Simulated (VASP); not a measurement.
# IrO (F-43m) in VASP: relaxation of cell and atoms with r2SCAN

Aim: the relaxation of cell and atoms of IrO with r2SCAN.

Program: VASP 6.6.1. These are calculated values, not measurements. Logs are shortened: lines on timing, memory, paths and dates and some standing lists are left out, and cuts for length are marked.

**1. The cell of the first run**

It takes space group F-43m (No. 216, cubic). The conventional cell has a = 4.730 Å, b = 4.730 Å, c = 4.730 Å, α = 90.00°, β = 90.00°, γ = 90.00°. Ir (site symmetry -43m) has 4 O at 2.05 Å within 2.7 Å. O (site symmetry -43m) has 4 Ir at 2.05 Å within 2.7 Å.

**2. Relaxation of cell and atoms, r2SCAN**

Contents of POSCAR:

```
IrO
1.0
    0.0000000000      2.3648116834      2.3648116834
    2.3648116834      0.0000000000      2.3648116834
    2.3648116834      2.3648116834      0.0000000000
Ir O
1 1
Direct
    0.0000000000      0.0000000000      0.0000000000
    0.2500000000      0.2500000000      0.2500000000
```

Contents of INCAR.step1:

```
PREC = Accurate
ENCUT = 600
ISMEAR = 0
SIGMA = 0.1
LREAL = F
LASPH = T
NELM = 80
GGA = PE
ALGO = Normal
EDIFF = 1E-4
LWAVE = T
LCHARG = F
```

Contents of INCAR.step2:

```
PREC = Accurate
ENCUT = 600
EDIFF = 1E-6
ISMEAR = 0
SIGMA = 0.1
LREAL = F
LASPH = T
NELM = 80
ALGO = Normal
ISIF = 3
LWAVE = F
LCHARG = F
METAGGA = R2SCAN
LMIXTAU = T
IBRION = 2
NSW = 80
EDIFFG = -0.01
ISTART = 1
```

Contents of KPOINTS:

```
Automatic mesh
0
Gamma
  16 16 16
```

Potentials or basis: VASP PAW PBE potentials, release 64 (Ir, O).

Command:

```bash
> cat potpaw_PBE.64/Ir/POTCAR potpaw_PBE.64/O/POTCAR > POTCAR
> cp INCAR.step1 INCAR
> mpirun -np 1 vasp_std > vasp.out
> cp INCAR.step2 INCAR
> mpirun -np 1 vasp_std > vasp.out
```

OUTCAR:

```text
PREC = Accurate
   ENCUT = 600
   EDIFF = 1E-6
   ISMEAR = 0
   LREAL = F
   LASPH = T
   NELM = 80
   ISIF = 3
   METAGGA = R2SCAN
   IBRION = 2
   NSW = 80
   EDIFFG = -0.01
   ISTART = 1

 ion  position               nearest neighbor table
   1  0.000  0.000  0.000-   2 2.05   2 2.05   2 2.05   2 2.05
   2  0.250  0.250  0.250-   1 2.05   1 2.05   1 2.05   1 2.05

  LATTYP: Found a face centered cubic cell.
 ALAT       =     4.7296233668

  Lattice vectors:

 A1 = (   0.0000000000,   2.3648116834,   2.3648116834)
 A2 = (   2.3648116834,   0.0000000000,   2.3648116834)
 A3 = (   2.3648116834,   2.3648116834,   0.0000000000)

Analysis of symmetry for initial positions (statically):
=====================================================================
 Subroutine PRICEL returns:
 Original cell was already a primitive cell.

 Routine SETGRP: Setting up the symmetry group for a
 face centered cubic supercell.

 Subroutine GETGRP returns: Found 24 space group operations
 (whereof 24 operations were pure point group operations)
 out of a pool of 48 trial point group operations.

The static configuration has the point symmetry T_d .

Analysis of symmetry for dynamics (positions and initial velocities):
=====================================================================
 Subroutine PRICEL returns:
 Original cell was already a primitive cell.

 Routine SETGRP: Setting up the symmetry group for a
 face centered cubic supercell.

 Subroutine GETGRP returns: Found 24 space group operations
 (whereof 24 operations were pure point group operations)
 out of a pool of 48 trial point group operations.

The dynamic configuration has the point symmetry T_d .

 Subroutine INISYM returns: Found 24 space group operations
 (whereof 24 operations are pure point group operations),
 and found     1 'primitive' translations

----------------------------------------------------------------------------------------

                                     Primitive cell

  volume of cell :      26.4496

  direct lattice vectors                    reciprocal lattice vectors
     0.000000000  2.364811683  2.364811683    -0.211433326  0.211433326  0.211433326
     2.364811683  0.000000000  2.364811683     0.211433326 -0.211433326  0.211433326
[... 101 lines left out ...]
   EFERMI_NEDOS =   21; number of points for ismear=-14 and -15
   IALGO  =     38    algorithm
   IMIX   =      4    mixing-type and parameters
     AMIX     =   0.40;   BMIX     =  1.00
     AMIX_MAG =   1.60;   BMIX_MAG =  1.00
  volume/ion in A,a.u.               =      13.22        89.25
  Fermi-wavevector in a.u.,A,eV,Ry     =   1.355081  2.560732 24.983635  1.836245
  Thomas-Fermi vector in A             =   2.482199
   LORBIT       =      0    0 simple, 1 ext, 2 COOP (PROOUT), +10 PAW based schemes
   METAGGA = R2SCAN    functional components
   LHFCALC =     F    Hartree Fock is set to
   AEXX    =    0.0000 exact exchange contribution
   IVDW    =     0    specifies the selected vdW correction
   LEPSILON=     F    determine dielectric tensor
   LRPA    =     F    only Hartree local field effects (RPA)
 conjugate gradient relaxation of ions
 non-spin polarized calculation
 Gauss-broadening in eV      SIGMA  =   0.10
  energy-cutoff  :      600.00
  volume of cell :       26.45
 maximum number of plane-waves:       905
   NGX = 13   NGY = 13   NGZ = 13

--------------------------------------- Ionic step        1  -------------------------------------------

 number of electron      15.0000000 magnetization

 Free energy of the ion-electron system (eV)
  ---------------------------------------------------
  ext. energy  EPLUGINS =         0.00000000
  ---------------------------------------------------
  free energy    TOTEN  =       -56.97194520 eV

  energy without entropy =      -56.96283873  energy(sigma->0) =      -56.96739196

------------------------ aborting loop because EDIFF is reached ----------------------------------------

  FORCE on cell =-STRESS in cart. coord.  units (eV):
  Direction    XX          YY          ZZ          XY          YZ          ZX
  --------------------------------------------------------------------------------------
  -------------------------------------------------------------------------------------
  Total        0.3443037      0.3443037      0.3443037      0.0000000     -0.0000000      0.0000000
  in kB       20.8560732     20.8560732     20.8560732      0.0000000     -0.0000000      0.0000000
  external PRESSURE =      20.8560732 kB  Pullay stress =       0.0000000 kB
[... 59 lines left out ...]
--------------------------------------- Ionic step        3  -------------------------------------------

 number of electron      14.9999999 magnetization

 Free energy of the ion-electron system (eV)
  ---------------------------------------------------
  ext. energy  EPLUGINS =         0.00000000
  ---------------------------------------------------
  free energy    TOTEN  =       -56.97366411 eV

  energy without entropy =      -56.96441576  energy(sigma->0) =      -56.96903994

 E-fermi :   6.5073     XC(G=0): -12.6795

 val. band max:        6.5055180824   @ k =   0.2500   0.1875   0.0000
 cond. band min:       6.5104127735   @ k =  -0.4375   0.2500   0.0000
 fundamental gap:      0.0048946911
 Fermi energy:         6.5073069386

 k-point     1 :       0.0000    0.0000    0.0000
  band No.  band energies     occupation
      1     -16.3855      2.00000
      2      -2.0965      2.00000
      3      -2.0965      2.00000
      4      -2.0965      2.00000
      5       3.9442      2.00000
      6       3.9442      2.00000
      7       3.9880      2.00000
      8       8.2135      0.00000
      9       8.2135      0.00000
     10       8.2135      0.00000
     11      20.2328      0.00000
[... 309 lines left out ...]
 k-point    24 :      -0.0625    0.0625    0.0000
  band No.  band energies     occupation
      1     -16.3367      2.00000
      2      -2.2133      2.00000
      3      -2.0462      2.00000
      4      -2.0162      2.00000
      5       3.8449      2.00000
      6       3.9520      2.00000
      7       4.4667      2.00000
      8       7.9705      0.00000
      9       8.1228      0.00000
     10       8.2289      0.00000
     11      18.9489      0.00000

 [... further k-points ...]

------------------------ aborting loop because EDIFF is reached ----------------------------------------

  FORCE on cell =-STRESS in cart. coord.  units (eV):
  Direction    XX          YY          ZZ          XY          YZ          ZX
  --------------------------------------------------------------------------------------
  -------------------------------------------------------------------------------------
  Total        0.0028830      0.0028830      0.0028830      0.0000000      0.0000000     -0.0000000
  in kB        0.1728827      0.1728827      0.1728827      0.0000000      0.0000000     -0.0000000
  external PRESSURE =       0.1728827 kB  Pullay stress =       0.0000000 kB
[... 17 lines left out ...]
  FREE ENERGIE OF THE ION-ELECTRON SYSTEM (eV)
  ---------------------------------------------------
  free  energy   TOTEN  =       -56.9736641087 eV

  energy  without entropy=      -56.9644157626  energy(sigma->0) =      -56.96903994

 reached required accuracy - stopping structural energy minimisation
```

OSZICAR.step1:

```text
N       E                     dE             d eps       ncg     rms          rms(c)
DAV:   1     0.129638796181E+03    0.12964E+03   -0.79711E+03  3198   0.141E+03
DAV:   2    -0.478450816861E+01   -0.13442E+03   -0.12439E+03  3260   0.352E+02
DAV:   3    -0.136290652541E+02   -0.88446E+01   -0.82976E+01  3794   0.972E+01
DAV:   4    -0.138039897341E+02   -0.17492E+00   -0.17389E+00  3475   0.147E+01
DAV:   5    -0.138068151869E+02   -0.28255E-02   -0.28241E-02  3728   0.177E+00    0.209E+01
DAV:   6    -0.128406945015E+02    0.96612E+00   -0.94043E+00  4657   0.392E+01    0.140E+01
DAV:   7    -0.124594040621E+02    0.38129E+00   -0.17651E+00  4660   0.185E+01    0.875E+00
DAV:   8    -0.124448564757E+02    0.14548E-01   -0.15331E-01  3750   0.499E+00    0.358E-01
DAV:   9    -0.124435818888E+02    0.12746E-02   -0.49158E-03  3538   0.883E-01    0.154E-01
DAV:  10    -0.124432035160E+02    0.37837E-03   -0.14772E-03  3675   0.515E-01    0.474E-02
DAV:  11    -0.124432101134E+02   -0.65974E-05   -0.99828E-05  1712   0.130E-01
   1 F= -.12443210E+02 E0= -.12438419E+02  d E =-.958175E-02
```

Wall time 8.9 min (1 thread of Intel Xeon Platinum 8259CL at 2.50GHz (Skylake/Cascade Lake), shared host); peak memory 0.22 GiB.

Results:

| Item | Value |
| --- | --- |
| Free energy | -56.9737 eV |
| Relaxed volume | 13.36 Å³/atom |
| Relaxed cell | a = 3.356 Å, b = 3.356 Å, c = 3.356 Å, α = 60.00°, β = 60.00°, γ = 60.00° |
| Space group after relaxing (to 0.1 Å) | F-43m (No. 216) |
| Energy gained by relaxing | 0.9 meV/atom |
| Ionic steps | 3 |
| Pressure after relaxing | 0.0 GPa |
| Band gap on the k mesh | zero (an odd number of electrons rules out a gap without spin polarisation) |

The path:
```tsv
step	energy change (eV)	largest force (eV/Å)	pressure (GPa)	volume (Å³)
1	0.0000	0.0000	2.09	26.45
2	0.0019	0.0000	-2.86	27.11
3	-0.0017	0.0000	0.02	26.72
```

Final structure:
```
Ir O
1.0
     0.00000    2.37279    2.37279
     2.37279    0.00000    2.37279
     2.37279    2.37279    0.00000
Ir O
1 1
Direct
  0.00000 0.00000 0.00000
  0.25000 0.25000 0.25000
```

Caveat: the PAW data sets were made with another functional, which shifts forces and pressure a little; spin-orbit coupling is left out, which moves the levels of the heavy elements; an odd number of electrons without spin polarisation forces a metal; a magnetic or distorted state may lie lower.
